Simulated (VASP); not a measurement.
# Y (Fm-3m) in VASP: notebook

Runs on Y. Level: PBE. Tasks: single point.

Program: VASP 6.6.1. These are calculated values, not measurements. Logs are shortened: lines on timing, memory, paths and dates and some standing lists are left out, and cuts for length are marked.

**1. The cell of the first run**

It takes space group Fm-3m (No. 225, cubic). Conventional cell: a = 4.978 Å, b = 4.978 Å, c = 4.978 Å, α = 90.00°, β = 90.00°, γ = 90.00°. Y (site symmetry m-3m) has 12 Y at 3.52 Å within 4.6 Å.

**2. Single point, PBE (volume scaled by 0.95)**

INCAR

```
PREC = Accurate
ENCUT = 520
EDIFF = 1E-6
ISMEAR = -1
SIGMA = 0.03
LREAL = False
LASPH = True
NELM = 80
ALGO = Normal
ISIF = 2
LWAVE = False
LCHARG = False
GGA = PE
NBANDS = 12
```

KPOINTS

```
regular mesh
0
Gamma
  12 12 12
```

POSCAR

```
Y
1.0
    0.0000000000      2.4890064356      2.4890064356
    2.4890064356      0.0000000000      2.4890064356
    2.4890064356      2.4890064356      0.0000000000
Y
1
Direct
    0.0000000000      0.0000000000      0.0000000000
```

Potentials or basis: VASP PAW PBE potentials, release 64 (Y_sv).

On the command line:

```
$ cat potpaw_PBE.64/Y_sv/POTCAR > POTCAR
$ mpirun -np 1 vasp_std > vasp.out
```

OUTCAR:

```text
PREC = Accurate
   ENCUT = 520
   EDIFF = 1E-6
   ISMEAR = -1
   LREAL = False
   LASPH = True
   NELM = 80
   ISIF = 2
   GGA = PE

 ion  position               nearest neighbor table
   1  0.000  0.000  0.000-

  LATTYP: Found a face centered cubic cell.
 ALAT       =     4.9780128712

  Lattice vectors:

 A1 = (   0.0000000000,   2.4890064356,   2.4890064356)
 A2 = (   2.4890064356,   0.0000000000,   2.4890064356)
 A3 = (   2.4890064356,   2.4890064356,   0.0000000000)

Analysis of symmetry for initial positions (statically):
=====================================================================
 Subroutine PRICEL returns:
 Original cell was already a primitive cell.

 Routine SETGRP: Setting up the symmetry group for a
 face centered cubic supercell.

 Subroutine GETGRP returns: Found 48 space group operations
 (whereof 48 operations were pure point group operations)
 out of a pool of 48 trial point group operations.

The static configuration has the point symmetry O_h .

Analysis of symmetry for dynamics (positions and initial velocities):
=====================================================================
 Subroutine PRICEL returns:
 Original cell was already a primitive cell.

 Routine SETGRP: Setting up the symmetry group for a
 face centered cubic supercell.

 Subroutine GETGRP returns: Found 48 space group operations
 (whereof 48 operations were pure point group operations)
 out of a pool of 48 trial point group operations.

The dynamic configuration has the point symmetry O_h .

 Subroutine INISYM returns: Found 48 space group operations
 (whereof 48 operations are pure point group operations),
 and found     1 'primitive' translations

----------------------------------------------------------------------------------------

                                     Primitive cell

  volume of cell :      30.8396

  direct lattice vectors                    reciprocal lattice vectors
     0.000000000  2.489006436  2.489006436    -0.200883370  0.200883370  0.200883370
     2.489006436  0.000000000  2.489006436     0.200883370 -0.200883370  0.200883370
     2.489006436  2.489006436  0.000000000     0.200883370  0.200883370 -0.200883370

  length of vectors
     3.519986658  3.519986658  3.519986658     0.347940203  0.347940203  0.347940203

  position of ions in fractional coordinates (direct lattice)
     0.000000000  0.000000000  0.000000000

  ion indices of the primitive-cell ions
   primitive index   ion index
                 1           1

----------------------------------------------------------------------------------------

 KPOINTS: regular mesh

Automatic generation of k-mesh.
 Grid dimensions read from file:
 generate k-points for:   12   12   12

 Generating k-lattice:

  Cartesian coordinates                     Fractional coordinates (reciprocal lattice)
    -0.016740281  0.016740281  0.016740281     0.083333333  0.000000000  0.000000000
     0.016740281 -0.016740281  0.016740281     0.000000000  0.083333333  0.000000000
     0.016740281  0.016740281 -0.016740281     0.000000000  0.000000000  0.083333333

  Length of vectors
     0.028995017  0.028995017  0.028995017

  Shift w.r.t. Gamma in fractional coordinates (k-lattice)
     0.000000000  0.000000000  0.000000000

 Subroutine IBZKPT returns following result:
 ===========================================

 Found     72 irreducible k-points:

 Following reciprocal coordinates:
            Coordinates               Weight
  0.000000  0.000000  0.000000      1.000000
  0.083333  0.000000  0.000000      8.000000
  0.166667  0.000000  0.000000      8.000000
  0.250000  0.000000  0.000000      8.000000
  0.333333  0.000000  0.000000      8.000000
  0.416667  0.000000  0.000000      8.000000
[... 16 lines left out ...]
  0.500000  0.166667  0.000000     24.000000
 -0.416667  0.166667  0.000000     24.000000
 [... further k-points ...]
   k-points           NKPTS =     72   k-points in BZ     NKDIM =     72   number of bands    NBANDS=     12
   number of dos      NEDOS =    301   number of ions     NIONS =      1
   total plane-waves  NPLWV =  21952
   dimension x,y,z NGX =    28 NGY =   28 NGZ =   28
   dimension x,y,z NGXF=    56 NGYF=   56 NGZF=   56
   ions per type =               1
   NGX,Y,Z   is equivalent  to a cutoff of  13.22, 13.22, 13.22 a.u.
   NGXF,Y,Z  is equivalent  to a cutoff of  26.45, 26.45, 26.45 a.u.
 SYSTEM =  unknown system
   PREC   = accura    normal or accurate (medium, high low for compatibility)
   ISTART =      0    job   : 0-new  1-cont  2-samecut
   ICHARG =      2    charge: 1-file 2-atom 10-const
   ISPIN  =      1    spin polarized calculation?
   LNONCOLLINEAR =      F non collinear calculations
   LSORBIT =      F    spin-orbit coupling
   LASPH  =      T    aspherical Exc in radial PAW
   ENCUT  =  520.0 eV  38.22 Ry    6.18 a.u.   6.54  6.54  6.54*2*pi/ulx,y,z
   NELM   =     80;   NELMIN=  2; NELMDL= -5     # of ELM steps
   EDIFF  = 0.1E-05   stopping-criterion for ELM
   LREAL  =      F    real-space projection
   EDIFFG = 0.1E-04   stopping-criterion for IOM
   NSW    =      0    number of steps for IOM
   IBRION =     -1    ionic relax: 0-MD 1-quasi-New 2-CG
   NFREE  =      0    steps in history (QN), initial steepest desc. (CG)
   ISIF   =      2    stress and relaxation
   ISYM   =      2    0-nonsym 1-usesym 2-fastsym
   POTIM  = 0.5000    time-step for ionic-motion
   TEBEG  =    0.0;   TEEND  =   0.0 temperature during run
   PSTRESS=    0.0 pullay stress
   NELECT =      11.0000    total number of electrons
   NUPDOWN=      -1.0000    fix difference up-down
   EMIN   =  10.00;   EMAX   =-10.00  energy-range for DOS
   EFERMI =   0.00;   METHOD = LEGACY
   ISMEAR =    -1;   SIGMA  =   0.03  broadening in eV -4-tet -1-fermi 0-gaus
   EFERMI_NEDOS =   21; number of points for ismear=-14 and -15
   IALGO  =     38    algorithm
   IMIX   =      4    mixing-type and parameters
     AMIX     =   0.40;   BMIX     =  1.00
     AMIX_MAG =   1.60;   BMIX_MAG =  1.00
  volume/ion in A,a.u.               =      30.84       208.12
  Fermi-wavevector in a.u.,A,eV,Ry     =   1.161011  2.193993 18.339929  1.347947
  Thomas-Fermi vector in A             =   2.297588
   LORBIT       =      0    0 simple, 1 ext, 2 COOP (PROOUT), +10 PAW based schemes
   GGA     = PE    functional components
   LHFCALC =     F    Hartree Fock is set to
   AEXX    =    0.0000 exact exchange contribution
   IVDW    =     0    specifies the selected vdW correction
   LEPSILON=     F    determine dielectric tensor
   LRPA    =     F    only Hartree local field effects (RPA)
 non-spin polarized calculation
  energy-cutoff  :      520.00
  volume of cell :       30.84
 maximum number of plane-waves:       869
 NGX is ok and might be reduce to    28
   NGX = 13   NGY = 13   NGZ = 13

 number of electron      10.9999999 magnetization

 Free energy of the ion-electron system (eV)
  ---------------------------------------------------
  ext. energy  EPLUGINS =         0.00000000
  ---------------------------------------------------
  free energy    TOTEN  =        -6.39912470 eV

  energy without entropy =       -6.39387366  energy(sigma->0) =       -6.39649918

 E-fermi :   3.3460     XC(G=0):  -9.6694

 val. band max:        3.3018718827   @ k =  -0.3333   0.2500   0.0833
 cond. band min:       3.3473173398   @ k =  -0.3333   0.2500   0.0000
 fundamental gap:      0.0454454571
 Fermi energy:         3.3460427426

 k-point     1 :       0.0000    0.0000    0.0000
  band No.  band energies     occupation
      1     -39.1855      2.00000
      2     -18.8405      2.00000
      3     -18.8405      2.00000
      4     -18.8405      2.00000
      5      -1.4713      2.00000
      6       5.2100      0.00000
      7       5.2100      0.00000
      8       5.2100      0.00000
      9       7.3519      0.00000
     10       7.3519      0.00000
     11      12.4869      0.00000
     12      15.9258      0.00000

 k-point     2 :       0.0833    0.0000    0.0000
  band No.  band energies     occupation
      1     -39.1800      2.00000
      2     -18.8887      2.00000
      3     -18.8465      2.00000
      4     -18.8465      2.00000
      5      -1.2878      2.00000
      6       5.0046      0.00000
      7       5.2952      0.00000
      8       5.2952      0.00000
      9       7.2545      0.00000
     10       7.2545      0.00000
     11      12.9060      0.00000
     12      15.1445      0.00000

 k-point     3 :       0.1667    0.0000    0.0000
  band No.  band energies     occupation
      1     -39.1650      2.00000
      2     -19.0179      2.00000
      3     -18.8627      2.00000
      4     -18.8627      2.00000
      5      -0.7720      2.00000
      6       4.5445      0.00000
      7       5.4647      0.00000
      8       5.4647      0.00000
      9       7.1210      0.00000
     10       7.1210      0.00000
     11      13.5206      0.00000
     12      14.4053      0.00000
[... 286 lines left out ...]
 k-point    23 :       0.5000    0.1667    0.0000
  band No.  band energies     occupation
      1     -39.0964      2.00000
      2     -19.4483      2.00000
      3     -19.0307      2.00000
      4     -18.9669      2.00000
      5       1.8432      2.00000
      6       3.4537      0.05384
      7       4.5296      0.00000
      8       5.6471      0.00000
      9       8.9689      0.00000
     10       9.0301      0.00000
     11      11.2924      0.00000
     12      13.8429      0.00000

 k-point    24 :      -0.4167    0.1667    0.0000
  band No.  band energies     occupation
      1     -39.0951      2.00000
      2     -19.4541      2.00000
      3     -19.0530      2.00000
      4     -18.9530      2.00000
      5       1.9300      2.00000
      6       3.5331      0.00391
      7       4.5100      0.00000
      8       5.5687      0.00000
      9       8.4786      0.00000
     10       9.5407      0.00000
     11      11.2650      0.00000
     12      13.8417      0.00000

 [... further k-points ...]

------------------------ aborting loop because EDIFF is reached ----------------------------------------

  FORCE on cell =-STRESS in cart. coord.  units (eV):
  Direction    XX          YY          ZZ          XY          YZ          ZX
  --------------------------------------------------------------------------------------
  -------------------------------------------------------------------------------------
  Total        0.3889012      0.3889012      0.3889012     -0.0000000     -0.0000000      0.0000000
  in kB       20.2042062     20.2042062     20.2042062     -0.0000000     -0.0000000      0.0000000
  external PRESSURE =      20.2042062 kB  Pullay stress =       0.0000000 kB

 VOLUME and BASIS-vectors are now :
 -----------------------------------------------------------------------------
  energy-cutoff  :      520.00
  volume of cell :       30.84
      direct lattice vectors                 reciprocal lattice vectors
     0.000000000  2.489006436  2.489006436    -0.200883370  0.200883370  0.200883370
     2.489006436  0.000000000  2.489006436     0.200883370 -0.200883370  0.200883370
     2.489006436  2.489006436  0.000000000     0.200883370  0.200883370 -0.200883370

 POSITION                                       TOTAL-FORCE (eV/Angst)
 -----------------------------------------------------------------------------------
      0.00000      0.00000      0.00000        -0.000000      0.000000     -0.000000
 -----------------------------------------------------------------------------------
    total drift:                               -0.000000     -0.000000     -0.000000

  FREE ENERGIE OF THE ION-ELECTRON SYSTEM (eV)
  ---------------------------------------------------
  free  energy   TOTEN  =        -6.3991246968 eV

  energy  without entropy=       -6.3938736637  energy(sigma->0) =       -6.39649918
```

Wall time 22 s (1 thread of Intel Xeon 6975P-C (Granite Rapids), shared host); peak memory 0.18 GiB.

Results:

```yaml
Free_energy: -6.3991 eV
Pressure: 2.0 GPa
```

[end of part 1 of 2]
